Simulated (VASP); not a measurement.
# Al3Co2Ru (P-3m1) in VASP: notebook

Runs on Al3Co2Ru. Level: PBE. Tasks: relaxation of shape and atoms at fixed volume.

Program: VASP 6.6.1. These are calculated values, not measurements. Logs are shortened: lines on timing, memory, paths and dates and some standing lists are left out, and cuts for length are marked.

**1. The cell of the first run**

The structure is trigonal, space group P-3m1 (No. 164). The conventional cell has a = 4.151 Å, b = 4.151 Å, c = 5.096 Å, α = 90.00°, β = 90.00°, γ = 120.00°. Within 3.3 Å of Al (site symmetry 3m) lie 5 Co at 2.49 to 2.61 Å and 3 Ru at 2.56 Å and 6 Al at 2.91 to 2.98 Å. Within 3.3 Å of Al (site symmetry -3m) lie 6 Co at 2.54 Å and 2 Ru at 2.55 Å and 6 Al at 2.91 Å. Within 3.3 Å of Co (site symmetry 3m) lie 8 Al at 2.49 to 2.61 Å and 3 Co at 2.92 Å and 3 Ru at 2.95 Å. Within 3.4 Å of Ru (site symmetry -3m) lie 8 Al at 2.55 to 2.56 Å and 6 Co at 2.95 Å.

**2. Relaxation of shape and atoms at fixed volume, PBE (12.67 Å³/atom)**

Input file INCAR:

```
SYSTEM = Al3Co2Ru
PREC = Accurate
ENCUT = 600
EDIFF = 1E-7
ISMEAR = 0
SIGMA = 0.1
LREAL = .False.
LASPH = .True.
NELM = 60
ALGO = Fast
ISIF = 4
LWAVE = .False.
LCHARG = .False.
GGA = PE
IBRION = 2
NSW = 50
EDIFFG = -0.01
```

Input file KPOINTS:

```
Automatic mesh
0
Gamma
  12 12 8
  0 0 0
```

Input file POSCAR:

```
Al3Co2Ru
1.0
    4.1506367582      0.0000000000      0.0000000000
   -2.0753183791      3.5945568745      0.0000000000
    0.0000000000      0.0000000000      5.0961129910
Al Co Ru
3 2 1
Direct
    0.3333333333      0.6666666667      0.3253947196
    0.6666666667      0.3333333333      0.6746052804
    0.0000000000      0.0000000000      0.0000000000
    0.3333333333      0.6666666667      0.8367133063
    0.6666666667      0.3333333333      0.1632866937
    0.0000000000      0.0000000000      0.5000000000
```

Potentials or basis: VASP PAW PBE potentials, release 64 (Al, Co, Ru_pv).

Command:

```
$ cat potpaw_PBE.64/Al/POTCAR potpaw_PBE.64/Co/POTCAR potpaw_PBE.64/Ru_pv/POTCAR > POTCAR
$ mpirun -np 1 vasp_std > vasp.out
```

OUTCAR:

```text
SYSTEM = Al3Co2Ru
   PREC = Accurate
   ENCUT = 600
   EDIFF = 1E-7
   ISMEAR = 0
   LREAL = .False.
   LASPH = .True.
   NELM = 60
   ISIF = 4
   GGA = PE
   IBRION = 2
   NSW = 50
   EDIFFG = -0.01

 ion  position               nearest neighbor table
   1  0.333  0.667  0.325-   4 2.49   5 2.53   5 2.53   5 2.53   6 2.56   6 2.56   6 2.56   4 2.61
                             3 2.91   3 2.91   3 2.91   2 2.98   2 2.98   2 2.98
   2  0.667  0.333  0.675-   5 2.49   4 2.53   4 2.53   4 2.53   6 2.56   6 2.56   6 2.56   5 2.61
                             3 2.91   3 2.91   3 2.91   1 2.98   1 2.98   1 2.98
   3  0.000  0.000  0.000-   4 2.54   5 2.54   5 2.54   4 2.54   5 2.54   4 2.54   6 2.55   6 2.55
                             1 2.91   2 2.91   1 2.91   2 2.91   2 2.91   1 2.91
   4  0.333  0.667  0.837-   1 2.49   2 2.53   2 2.53   2 2.53   3 2.54   3 2.54   3 2.54   1 2.61
                             5 2.92   5 2.92   5 2.92   6 2.95   6 2.95   6 2.95
   5  0.667  0.333  0.163-   2 2.49   1 2.53   1 2.53   1 2.53   3 2.54   3 2.54   3 2.54   2 2.61
                             4 2.92   4 2.92   4 2.92   6 2.95   6 2.95   6 2.95
   6  0.000  0.000  0.500-   3 2.55   3 2.55   1 2.56   2 2.56   2 2.56   1 2.56   2 2.56   1 2.56
                             5 2.95   4 2.95   5 2.95   4 2.95   4 2.95   5 2.95

  LATTYP: Found a hexagonal cell.
 ALAT       =     4.1506367582
 C/A-ratio  =     1.2277906470

  Lattice vectors:

 A1 = (   4.1506367582,   0.0000000000,   0.0000000000)
 A2 = (  -2.0753183791,   3.5945568745,   0.0000000000)
 A3 = (   0.0000000000,   0.0000000000,   5.0961129910)

Analysis of symmetry for initial positions (statically):
=====================================================================
 Subroutine PRICEL returns:
 Original cell was already a primitive cell.

 Routine SETGRP: Setting up the symmetry group for a
 hexagonal supercell.

 Subroutine GETGRP returns: Found 12 space group operations
 (whereof 12 operations were pure point group operations)
 out of a pool of 24 trial point group operations.

The static configuration has the point symmetry D_3d.

Analysis of symmetry for dynamics (positions and initial velocities):
=====================================================================
 Subroutine PRICEL returns:
 Original cell was already a primitive cell.

 Routine SETGRP: Setting up the symmetry group for a
 hexagonal supercell.

 Subroutine GETGRP returns: Found 12 space group operations
 (whereof 12 operations were pure point group operations)
 out of a pool of 24 trial point group operations.

The dynamic configuration has the point symmetry D_3d.

 Subroutine INISYM returns: Found 12 space group operations
 (whereof 12 operations are pure point group operations),
 and found     1 'primitive' translations

----------------------------------------------------------------------------------------

                                     Primitive cell

  volume of cell :      76.0325

  direct lattice vectors                    reciprocal lattice vectors
     4.150636758  0.000000000  0.000000000     0.240926889  0.139099204  0.000000000
    -2.075318379  3.594556874  0.000000000     0.000000000  0.278198408  0.000000000
     0.000000000  0.000000000  5.096112991     0.000000000  0.000000000  0.196227988

  length of vectors
     4.150636758  4.150636758  5.096112991     0.278198408  0.278198408  0.196227988

  position of ions in fractional coordinates (direct lattice)
     0.333333333  0.666666667  0.325394720
     0.666666667  0.333333333  0.674605280
     0.000000000  0.000000000  0.000000000
     0.333333333  0.666666667  0.836713306
     0.666666667  0.333333333  0.163286694
     0.000000000  0.000000000  0.500000000

  ion indices of the primitive-cell ions
   primitive index   ion index
                 1           1
                 2           2
                 3           3
                 4           4
                 5           5
                 6           6

----------------------------------------------------------------------------------------

 KPOINTS: Automatic mesh

Automatic generation of k-mesh.
 Grid dimensions read from file:
 generate k-points for:   12   12    8

 Generating k-lattice:

  Cartesian coordinates                     Fractional coordinates (reciprocal lattice)
     0.020077241  0.011591600  0.000000000     0.083333333  0.000000000  0.000000000
     0.000000000  0.023183201  0.000000000     0.000000000  0.083333333  0.000000000
     0.000000000  0.000000000  0.024528499     0.000000000  0.000000000  0.125000000

  Length of vectors
     0.023183201  0.023183201  0.024528499

  Shift w.r.t. Gamma in fractional coordinates (k-lattice)
     0.000000000  0.000000000  0.000000000

 Subroutine IBZKPT returns following result:
 ===========================================

 Found    131 irreducible k-points:

 Following reciprocal coordinates:
            Coordinates               Weight
  0.000000  0.000000  0.000000      1.000000
  0.083333 -0.000000  0.000000      6.000000
  0.166667  0.000000  0.000000      6.000000
  0.250000 -0.000000  0.000000      6.000000
  0.333333 -0.000000  0.000000      6.000000
  0.416667 -0.000000  0.000000      6.000000
[... 16 lines left out ...]
  0.166667  0.000000  0.125000      6.000000
  0.000000  0.166667  0.125000      6.000000
 [... further k-points ...]
   k-points           NKPTS =    131   k-points in BZ     NKDIM =    131   number of bands    NBANDS=     24
   number of dos      NEDOS =    301   number of ions     NIONS =      6
   total plane-waves  NPLWV =  54432
   dimension x,y,z NGX =    36 NGY =   36 NGZ =   42
   dimension x,y,z NGXF=    72 NGYF=   72 NGZF=   84
   ions per type =               3   2   1
   NGX,Y,Z   is equivalent  to a cutoff of  14.42, 14.42, 13.70 a.u.
   NGXF,Y,Z  is equivalent  to a cutoff of  28.84, 28.84, 27.40 a.u.
 SYSTEM =  Al3Co2Ru
   PREC   = accura    normal or accurate (medium, high low for compatibility)
   ISTART =      0    job   : 0-new  1-cont  2-samecut
   ICHARG =      2    charge: 1-file 2-atom 10-const
   ISPIN  =      1    spin polarized calculation?
   LNONCOLLINEAR =      F non collinear calculations
   LSORBIT =      F    spin-orbit coupling
   LASPH  =      T    aspherical Exc in radial PAW
   ENCUT  =  600.0 eV  44.10 Ry    6.64 a.u.   8.29  8.29 10.18*2*pi/ulx,y,z
   NELM   =     60;   NELMIN=  2; NELMDL= -5     # of ELM steps
   EDIFF  = 0.1E-06   stopping-criterion for ELM
   LREAL  =      F    real-space projection
   EDIFFG = -.1E-01   stopping-criterion for IOM
   NSW    =     50    number of steps for IOM
   IBRION =      2    ionic relax: 0-MD 1-quasi-New 2-CG
   NFREE  =      1    steps in history (QN), initial steepest desc. (CG)
   ISIF   =      4    stress and relaxation
   ISYM   =      2    0-nonsym 1-usesym 2-fastsym
   POTIM  = 0.5000    time-step for ionic-motion
   TEBEG  =    0.0;   TEEND  =   0.0 temperature during run
   PSTRESS=    0.0 pullay stress
   NELECT =      41.0000    total number of electrons
   NUPDOWN=      -1.0000    fix difference up-down
   EMIN   =  10.00;   EMAX   =-10.00  energy-range for DOS
   EFERMI =   0.00;   METHOD = LEGACY
   ISMEAR =     0;   SIGMA  =   0.10  broadening in eV -4-tet -1-fermi 0-gaus
   EFERMI_NEDOS =   21; number of points for ismear=-14 and -15
   IALGO  =     68    algorithm
   IMIX   =      4    mixing-type and parameters
     AMIX     =   0.40;   BMIX     =  1.00
     AMIX_MAG =   1.60;   BMIX_MAG =  1.00
  volume/ion in A,a.u.               =      12.67        85.52
  Fermi-wavevector in a.u.,A,eV,Ry     =   1.332508  2.518074 24.158190  1.775577
  Thomas-Fermi vector in A             =   2.461437
   LORBIT       =      0    0 simple, 1 ext, 2 COOP (PROOUT), +10 PAW based schemes
   GGA     = PE    functional components
   LHFCALC =     F    Hartree Fock is set to
   AEXX    =    0.0000 exact exchange contribution
   IVDW    =     0    specifies the selected vdW correction
   LEPSILON=     F    determine dielectric tensor
   LRPA    =     F    only Hartree local field effects (RPA)
 conjugate gradient relaxation of ions
 non-spin polarized calculation
 RMM-DIIS sequential band-by-band and
 Gauss-broadening in eV      SIGMA  =   0.10
  energy-cutoff  :      600.00
  volume of cell :       76.03
 maximum number of plane-waves:      2559
 NGX is ok and might be reduce to    36
   NGX = 17   NGY = 17   NGZ = 21

--------------------------------------- Ionic step        1  -------------------------------------------

 number of electron      40.9999999 magnetization

 Free energy of the ion-electron system (eV)
  ---------------------------------------------------
  ext. energy  EPLUGINS =         0.00000000
  ---------------------------------------------------
  free energy    TOTEN  =       -38.29706262 eV

  energy without entropy =      -38.28811610  energy(sigma->0) =      -38.29258936

------------------------ aborting loop because EDIFF is reached ----------------------------------------

  FORCE on cell =-STRESS in cart. coord.  units (eV):
  Direction    XX          YY          ZZ          XY          YZ          ZX
  --------------------------------------------------------------------------------------
  -------------------------------------------------------------------------------------
  Total       -2.4936924     -2.4936924     -2.5079516      0.0000000      0.0000000      0.0000000
  in kB      -52.5477752    -52.5477752    -52.8482483      0.0000000      0.0000000      0.0000000
  external PRESSURE =     -52.6479329 kB  Pullay stress =       0.0000000 kB
[... 65 lines left out ...]
  energy  without entropy=      -38.2881600364  energy(sigma->0) =      -38.29263367

--------------------------------------- Ionic step        3  -------------------------------------------

 number of electron      41.0000000 magnetization

 Free energy of the ion-electron system (eV)
  ---------------------------------------------------
  ext. energy  EPLUGINS =         0.00000000
  ---------------------------------------------------
  free energy    TOTEN  =       -38.29711906 eV

  energy without entropy =      -38.28817148  energy(sigma->0) =      -38.29264527

 E-fermi :   9.9398     XC(G=0): -12.1740

 val. band max:        9.9326966804   @ k =   0.3333   0.0833   0.2500
 cond. band min:       9.9516543581   @ k =   0.0000   0.2500   0.3750
 fundamental gap:      0.0189576777
 Fermi energy:         9.9398326787

 k-point     1 :       0.0000    0.0000    0.0000
  band No.  band energies     occupation
      1     -32.0219      2.00000
      2     -32.0066      2.00000
      3     -32.0066      2.00000
      4      -0.2183      2.00000
      5       4.2907      2.00000
      6       4.9350      2.00000
[... 637 lines left out ...]
     23      11.9024      0.00000
     24      13.6728      0.00000

 [... further k-points ...]
[... 5 lines left out ...]
  --------------------------------------------------------------------------------------
  -------------------------------------------------------------------------------------
  Total       -2.4717709     -2.4717709     -2.4891604      0.0000000     -0.0000000      0.0000000
  in kB      -52.0858380    -52.0858380    -52.4522757      0.0000000     -0.0000000      0.0000000
  external PRESSURE =     -52.2079839 kB  Pullay stress =       0.0000000 kB
[... 21 lines left out ...]
  FREE ENERGIE OF THE ION-ELECTRON SYSTEM (eV)
  ---------------------------------------------------
  free  energy   TOTEN  =       -38.2971190624 eV

  energy  without entropy=      -38.2881714781  energy(sigma->0) =      -38.29264527

 reached required accuracy - stopping structural energy minimisation
```

It took 5.3 min on 1 thread of Intel Xeon 6975P-C (Granite Rapids), shared host; peak memory 0.46 GiB.

What came out:

| Item | Value |
| --- | --- |
| Free energy | -38.2971 eV |
| Energy gained by relaxing | 0.0 meV/atom |
| Ionic steps | 3 |
| Pressure after relaxing | -5.2 GPa |
| Largest force after relaxing | 0.005 eV/Å |
| Band gap on the k mesh | zero (an odd number of electrons rules out a gap without spin polarisation) |

Forces on the atoms (eV/Å):
```
Al   0.000  0.000  0.002
Al   0.000  0.000 -0.002
Al   0.000  0.000  0.000
Co   0.000  0.000  0.005
Co   0.000  0.000 -0.005
Ru   0.000  0.000  0.000
```

Final structure:
```
Al Co Ru
1.0
     4.15092    0.00000    0.00000
    -2.07546    3.59480    0.00000
     0.00000    0.00000    5.09541
Al Co Ru
3 2 1
Cartesian
  0.0000 2.3965 1.6598
  2.0755 1.1983 3.4356
  0.0000 0.0000 0.0000
  0.0000 2.3965 4.2622
  2.0755 1.1983 0.8332
  0.0000 0.0000 2.5477
```

Caveat: the run has no spin polarisation.

**3. Relaxation of shape and atoms at fixed volume, PBE (13.04 Å³/atom)**

This run uses another cell than the first one, of 13.04 Å³/atom.

Input file INCAR:

```
  PREC = Accurate
  ENCUT = 600
  EDIFF = 1E-7
  ISMEAR = 0
  SIGMA = 0.1
  LREAL = False
  LASPH = True
  NELM = 60
  ALGO = Fast
  ISIF = 4
  LWAVE = False
  LCHARG = False
  GGA = PE
  IBRION = 2
  NSW = 50
  EDIFFG = -0.01
```

Input file KPOINTS:

```
Automatic mesh
0
Gamma
  12 12 8
```

Input file POSCAR:

```
Al3Co2Ru
1.0
    4.1909885616      0.0000000000      0.0000000000
   -2.0954942808      3.6295025613      0.0000000000
    0.0000000000      0.0000000000      5.1440383049
Al Co Ru
3 2 1
Direct
    0.3333333333      0.6666666667      0.3258870689
    0.6666666667      0.3333333333      0.6741129311
    0.0000000000      0.0000000000      0.0000000000
    0.3333333333      0.6666666667      0.8366864697
    0.6666666667      0.3333333333      0.1633135303
    0.0000000000      0.0000000000      0.5000000000
```

Potentials or basis: VASP PAW PBE potentials, release 64 (Al, Co, Ru_pv).

Command:

```
$ cat potpaw_PBE.64/Al/POTCAR potpaw_PBE.64/Co/POTCAR potpaw_PBE.64/Ru_pv/POTCAR > POTCAR
$ mpirun -np 1 vasp_std > vasp.out
```

It took 5.1 min on 1 thread of Intel Xeon 6975P-C (Granite Rapids), shared host; peak memory 0.47 GiB.

The run converged. Its results:

```
Free energy                  : -38.1940 eV
Energy gained by relaxing    : 0.0 meV/atom
Ionic steps                  : 3
Pressure after relaxing      : -9.6 GPa
Largest force after relaxing : 0.005 eV/Å
Band gap on the k mesh       : zero (an odd number of electrons rules out a gap without spin polarisation)
```

Forces in eV/Å, atoms in the order of the input:
```
Al   0.000  0.000  0.005
Al   0.000  0.000 -0.005
Al   0.000  0.000  0.000
Co   0.000  0.000  0.003
Co   0.000  0.000 -0.003
Ru   0.000  0.000  0.000
```

Final structure:
```
Al Co Ru
1.0
     4.19131    0.00000    0.00000
    -2.09566    3.62978    0.00000
     0.00000    0.00000    5.14324
Al Co Ru
3 2 1
Direct
  0.33333 0.66667 0.32623
  0.66667 0.33333 0.67377
  0.00000 0.00000 0.00000
  0.33333 0.66667 0.83650
  0.66667 0.33333 0.16350
  0.00000 0.00000 0.50000
```

Levels at points of the mesh, in eV from the Fermi level:
```csv
k point,band 18,band 19,band 20,band 21,band 22,band 23,band 24
"(0.00, 0.00, 0.00)",-0.70,-0.33,-0.33,-0.30,3.08,3.08,3.76
"(0.50, 0.00, 0.00)",-0.98,-0.97,-0.76,-0.74,0.38,1.33,2.10
"(0.00, 0.00, 0.50)",-0.82,0.39,0.39,2.83,2.83,3.04,3.09
"(0.50, 0.00, 0.50)",-0.89,-0.86,-0.78,-0.21,0.86,1.64,2.32
```

Caveat: the run has no spin polarisation. Spin polarisation is off, so any magnetic state and its effect on volume and gap are missing.
